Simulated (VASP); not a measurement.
# K2Br (Fm-3m) in VASP: a series of runs

The runs below take K2Br through single point, relaxation of cell and atoms, with PBEsol.

Everything below comes from runs of VASP 6.6.1. Logs are shortened: lines on timing, memory, paths and dates and some standing lists are left out, and cuts for length are marked.

### Step 1. The cell of the first run

The structure is cubic, space group Fm-3m (No. 225). Conventional cell: a = 8.150 Å, b = 8.150 Å, c = 8.150 Å, α = 90.00°, β = 90.00°, γ = 90.00°. K (site symmetry -43m) has 4 Br at 3.53 Å and 6 K at 4.08 Å within 4.6 Å. Within 4.6 Å of Br (site symmetry m-3m) lie 8 K at 3.53 Å.

### Step 2. Single point, PBEsol

INCAR reads:

```
SYSTEM = K2Br
ALGO = Normal
EDIFF = 1E-7
ENCUT = 520
GGA = PS
ISIF = 2
ISMEAR = 0
LASPH = .True.
LCHARG = .False.
LREAL = .False.
LWAVE = .False.
NBANDS = 20
NELM = 80
PREC = Accurate
SIGMA = 0.1
```

KPOINTS reads:

```
k-points
0
Gamma
  10 10 10
  0 0 0
```

POSCAR reads:

```
K2Br
1.0
    0.0000000000      4.0750168618      4.0750168618
    4.0750168618      0.0000000000      4.0750168618
    4.0750168618      4.0750168618      0.0000000000
K Br
2 1
Direct
    0.2500000000      0.2500000000      0.2500000000
    0.7500000000      0.7500000000      0.7500000000
    0.0000000000      0.0000000000      0.0000000000
```

Potentials or basis: VASP PAW PBE potentials, release 64 (K_sv, Br).

The run is started by

```console
$ cat potpaw_PBE.64/K_sv/POTCAR potpaw_PBE.64/Br/POTCAR > POTCAR
$ mpirun -np 1 vasp_std > vasp.out
```

OUTCAR:

```text
SYSTEM = K2Br
   EDIFF = 1E-7
   ENCUT = 520
   GGA = PS
   ISIF = 2
   ISMEAR = 0
   LASPH = .True.
   LREAL = .False.
   NELM = 80
   PREC = Accurate

 ion  position               nearest neighbor table
   1  0.250  0.250  0.250-
   2  0.750  0.750  0.750-
   3  0.000  0.000  0.000-

  LATTYP: Found a face centered cubic cell.
 ALAT       =     8.1500337236

  Lattice vectors:

 A1 = (   0.0000000000,   4.0750168618,   4.0750168618)
 A2 = (   4.0750168618,   0.0000000000,   4.0750168618)
 A3 = (   4.0750168618,   4.0750168618,   0.0000000000)

Analysis of symmetry for initial positions (statically):
=====================================================================
 Subroutine PRICEL returns:
 Original cell was already a primitive cell.

 Routine SETGRP: Setting up the symmetry group for a
 face centered cubic supercell.

 Subroutine GETGRP returns: Found 48 space group operations
 (whereof 48 operations were pure point group operations)
 out of a pool of 48 trial point group operations.

The static configuration has the point symmetry O_h .

Analysis of symmetry for dynamics (positions and initial velocities):
=====================================================================
 Subroutine PRICEL returns:
 Original cell was already a primitive cell.

 Routine SETGRP: Setting up the symmetry group for a
 face centered cubic supercell.

 Subroutine GETGRP returns: Found 48 space group operations
 (whereof 48 operations were pure point group operations)
 out of a pool of 48 trial point group operations.

The dynamic configuration has the point symmetry O_h .

 Subroutine INISYM returns: Found 48 space group operations
 (whereof 48 operations are pure point group operations),
 and found     1 'primitive' translations

----------------------------------------------------------------------------------------

                                     Primitive cell

  volume of cell :     135.3375

  direct lattice vectors                    reciprocal lattice vectors
     0.000000000  4.075016862  4.075016862    -0.122698879  0.122698879  0.122698879
     4.075016862  0.000000000  4.075016862     0.122698879 -0.122698879  0.122698879
     4.075016862  4.075016862  0.000000000     0.122698879  0.122698879 -0.122698879

  length of vectors
     5.762944113  5.762944113  5.762944113     0.212520692  0.212520692  0.212520692

  position of ions in fractional coordinates (direct lattice)
     0.250000000  0.250000000  0.250000000
     0.750000000  0.750000000  0.750000000
     0.000000000  0.000000000  0.000000000

  ion indices of the primitive-cell ions
   primitive index   ion index
                 1           1
                 2           2
                 3           3

----------------------------------------------------------------------------------------

 KPOINTS: k-points

Automatic generation of k-mesh.
 Grid dimensions read from file:
 generate k-points for:   10   10   10

 Generating k-lattice:

  Cartesian coordinates                     Fractional coordinates (reciprocal lattice)
    -0.012269888  0.012269888  0.012269888     0.100000000  0.000000000  0.000000000
     0.012269888 -0.012269888  0.012269888     0.000000000  0.100000000  0.000000000
     0.012269888  0.012269888 -0.012269888     0.000000000  0.000000000  0.100000000

  Length of vectors
     0.021252069  0.021252069  0.021252069

  Shift w.r.t. Gamma in fractional coordinates (k-lattice)
     0.000000000  0.000000000  0.000000000

 Subroutine IBZKPT returns following result:
 ===========================================

 Found     47 irreducible k-points:

 Following reciprocal coordinates:
            Coordinates               Weight
  0.000000  0.000000  0.000000      1.000000
  0.100000  0.000000  0.000000      8.000000
  0.200000  0.000000  0.000000      8.000000
  0.300000  0.000000  0.000000      8.000000
  0.400000  0.000000  0.000000      8.000000
  0.500000  0.000000  0.000000      4.000000
[... 16 lines left out ...]
  0.300000  0.300000  0.000000      6.000000
  0.400000  0.300000  0.000000     24.000000
 [... further k-points ...]
   k-points           NKPTS =     47   k-points in BZ     NKDIM =     47   number of bands    NBANDS=     20
   number of dos      NEDOS =    301   number of ions     NIONS =      3
   total plane-waves  NPLWV = 110592
   dimension x,y,z NGX =    48 NGY =   48 NGZ =   48
   dimension x,y,z NGXF=    96 NGYF=   96 NGZF=   96
   ions per type =               2   1
   NGX,Y,Z   is equivalent  to a cutoff of  13.85, 13.85, 13.85 a.u.
   NGXF,Y,Z  is equivalent  to a cutoff of  27.69, 27.69, 27.69 a.u.
 SYSTEM =  K2Br
   PREC   = accura    normal or accurate (medium, high low for compatibility)
   ISTART =      0    job   : 0-new  1-cont  2-samecut
   ICHARG =      2    charge: 1-file 2-atom 10-const
   ISPIN  =      1    spin polarized calculation?
   LNONCOLLINEAR =      F non collinear calculations
   LSORBIT =      F    spin-orbit coupling
   LASPH  =      T    aspherical Exc in radial PAW
   ENCUT  =  520.0 eV  38.22 Ry    6.18 a.u.  10.72 10.72 10.72*2*pi/ulx,y,z
   NELM   =     80;   NELMIN=  2; NELMDL= -5     # of ELM steps
   EDIFF  = 0.1E-06   stopping-criterion for ELM
   LREAL  =      F    real-space projection
   EDIFFG = 0.1E-05   stopping-criterion for IOM
   NSW    =      0    number of steps for IOM
   IBRION =     -1    ionic relax: 0-MD 1-quasi-New 2-CG
   NFREE  =      0    steps in history (QN), initial steepest desc. (CG)
   ISIF   =      2    stress and relaxation
   ISYM   =      2    0-nonsym 1-usesym 2-fastsym
   POTIM  = 0.5000    time-step for ionic-motion
   TEBEG  =    0.0;   TEEND  =   0.0 temperature during run
   PSTRESS=    0.0 pullay stress
   NELECT =      25.0000    total number of electrons
   NUPDOWN=      -1.0000    fix difference up-down
   EMIN   =  10.00;   EMAX   =-10.00  energy-range for DOS
   EFERMI =   0.00;   METHOD = LEGACY
   ISMEAR =     0;   SIGMA  =   0.10  broadening in eV -4-tet -1-fermi 0-gaus
   EFERMI_NEDOS =   21; number of points for ismear=-14 and -15
   IALGO  =     38    algorithm
   IMIX   =      4    mixing-type and parameters
     AMIX     =   0.40;   BMIX     =  1.00
     AMIX_MAG =   1.60;   BMIX_MAG =  1.00
  volume/ion in A,a.u.               =      45.11       304.43
  Fermi-wavevector in a.u.,A,eV,Ry     =   0.932357  1.761899 11.827395  0.869289
  Thomas-Fermi vector in A             =   2.058946
   LORBIT       =      0    0 simple, 1 ext, 2 COOP (PROOUT), +10 PAW based schemes
   GGA     = PS    functional components
   LHFCALC =     F    Hartree Fock is set to
   AEXX    =    0.0000 exact exchange contribution
   IVDW    =     0    specifies the selected vdW correction
   LEPSILON=     F    determine dielectric tensor
   LRPA    =     F    only Hartree local field effects (RPA)
 non-spin polarized calculation
 Gauss-broadening in eV      SIGMA  =   0.10
  energy-cutoff  :      520.00
  volume of cell :      135.34
 maximum number of plane-waves:      3695
 NGX is ok and might be reduce to    48
   NGX = 21   NGY = 21   NGZ = 21

 number of electron      25.0000001 magnetization

 Free energy of the ion-electron system (eV)
  ---------------------------------------------------
  ext. energy  EPLUGINS =         0.00000000
  ---------------------------------------------------
  free energy    TOTEN  =        -6.97957865 eV

  energy without entropy =       -6.96669217  energy(sigma->0) =       -6.97313541

 E-fermi :   1.7472     XC(G=0):  -6.9059

 val. band max:        1.7461559541   @ k =   0.5000   0.2000   0.1000
 cond. band min:       1.7513953995   @ k =   0.5000   0.4000   0.1000
 fundamental gap:      0.0052394454
 Fermi energy:         1.7471659874

 k-point     1 :       0.0000    0.0000    0.0000
  band No.  band energies     occupation
      1     -30.7535      2.00000
      2     -30.7273      2.00000
      3     -14.8954      2.00000
      4     -14.3469      2.00000
      5     -14.3469      2.00000
      6     -14.3469      2.00000
[... 12 lines left out ...]
     19       5.4567      0.00000
     20       5.4567      0.00000

 k-point     2 :       0.1000    0.0000    0.0000
  band No.  band energies     occupation
      1     -30.7529      2.00000
      2     -30.7279      2.00000
      3     -14.9066      2.00000
      4     -14.3450      2.00000
      5     -14.3445      2.00000
      6     -14.3445      2.00000
[... 12 lines left out ...]
     19       5.2987      0.00000
     20       5.4368      0.00000

 k-point     3 :       0.2000    0.0000    0.0000
  band No.  band energies     occupation
      1     -30.7509      2.00000
      2     -30.7297      2.00000
      3     -14.9346      2.00000
      4     -14.3376      2.00000
      5     -14.3376      2.00000
      6     -14.3369      2.00000
[... 12 lines left out ...]
     19       5.3258      0.00000
     20       5.4011      0.00000

 k-point     4 :       0.3000    0.0000    0.0000
  band No.  band energies     occupation
      1     -30.7480      2.00000
      2     -30.7325      2.00000
      3     -14.9674      2.00000
      4     -14.3266      2.00000
      5     -14.3266      2.00000
      6     -14.3225      2.00000
[... 12 lines left out ...]
     19       5.3692      0.00000
     20       5.5399      0.00000

 k-point     5 :       0.4000    0.0000    0.0000
  band No.  band energies     occupation
      1     -30.7442      2.00000
      2     -30.7361      2.00000
      3     -14.9924      2.00000
      4     -14.3123      2.00000
      5     -14.3123      2.00000
      6     -14.3081      2.00000
[... 12 lines left out ...]
     19       5.4098      0.00000
     20       5.6174      0.00000
[... 353 lines left out ...]
      6     -14.2932      2.00000
[... 12 lines left out ...]
     19       5.7978      0.00000
     20       6.0492      0.00000

 k-point    22 :      -0.2000    0.2000    0.0000
  band No.  band energies     occupation
      1     -30.7473      2.00000
      2     -30.7331      2.00000
      3     -14.9800      2.00000
      4     -14.3520      2.00000
      5     -14.3107      2.00000
      6     -14.3049      2.00000
[... 12 lines left out ...]
     19       5.5390      0.00000
     20       5.8682      0.00000

 k-point    23 :       0.3000    0.3000    0.0000
  band No.  band energies     occupation
      1     -30.7476      2.00000
      2     -30.7328      2.00000
      3     -14.9944      2.00000
      4     -14.3629      2.00000
      5     -14.3629      2.00000
      6     -14.2587      2.00000
[... 12 lines left out ...]
     19       5.1417      0.00000
     20       5.8210      0.00000

 k-point    24 :       0.4000    0.3000    0.0000
  band No.  band energies     occupation
      1     -30.7459      2.00000
      2     -30.7344      2.00000
      3     -15.0154      2.00000
      4     -14.3632      2.00000
      5     -14.3631      2.00000
      6     -14.2408      2.00000
[... 12 lines left out ...]
     19       5.3168      0.00000
     20       5.9328      0.00000

 [... further k-points ...]

------------------------ aborting loop because EDIFF is reached ----------------------------------------

  FORCE on cell =-STRESS in cart. coord.  units (eV):
  Direction    XX          YY          ZZ          XY          YZ          ZX
  --------------------------------------------------------------------------------------
  -------------------------------------------------------------------------------------
  Total        0.0501680      0.0501680      0.0501680     -0.0000000      0.0000000     -0.0000000
  in kB        0.5939084      0.5939084      0.5939084     -0.0000000      0.0000000     -0.0000000
  external PRESSURE =       0.5939084 kB  Pullay stress =       0.0000000 kB

 VOLUME and BASIS-vectors are now :
 -----------------------------------------------------------------------------
  energy-cutoff  :      520.00
  volume of cell :      135.34
      direct lattice vectors                 reciprocal lattice vectors
     0.000000000  4.075016862  4.075016862    -0.122698879  0.122698879  0.122698879
     4.075016862  0.000000000  4.075016862     0.122698879 -0.122698879  0.122698879
     4.075016862  4.075016862  0.000000000     0.122698879  0.122698879 -0.122698879

 POSITION                                       TOTAL-FORCE (eV/Angst)
 -----------------------------------------------------------------------------------
      2.03751      2.03751      2.03751         0.000000      0.000000     -0.000000
      6.11253      6.11253      6.11253        -0.000000     -0.000000     -0.000000
      0.00000      0.00000      0.00000         0.000000     -0.000000      0.000000
 -----------------------------------------------------------------------------------
    total drift:                               -0.000000     -0.000000      0.000000

  FREE ENERGIE OF THE ION-ELECTRON SYSTEM (eV)
  ---------------------------------------------------
  free  energy   TOTEN  =        -6.9795786467 eV

  energy  without entropy=       -6.9666921674  energy(sigma->0) =       -6.97313541
```

Wall time 3.7 min (1 thread of Oxide Virtual Turin-like, shared host); peak memory 0.34 GiB.

Results:

| Quantity | Value |
| --- | --- |
| Free energy | -6.9796 eV |
| Pressure | 0.1 GPa |
| Band gap on the k mesh | zero (an odd number of electrons rules out a gap without spin polarisation) |

Caveat: the PAW data sets were made with another functional, which shifts forces and pressure a little.

(Part 1 of 2 ends here.)
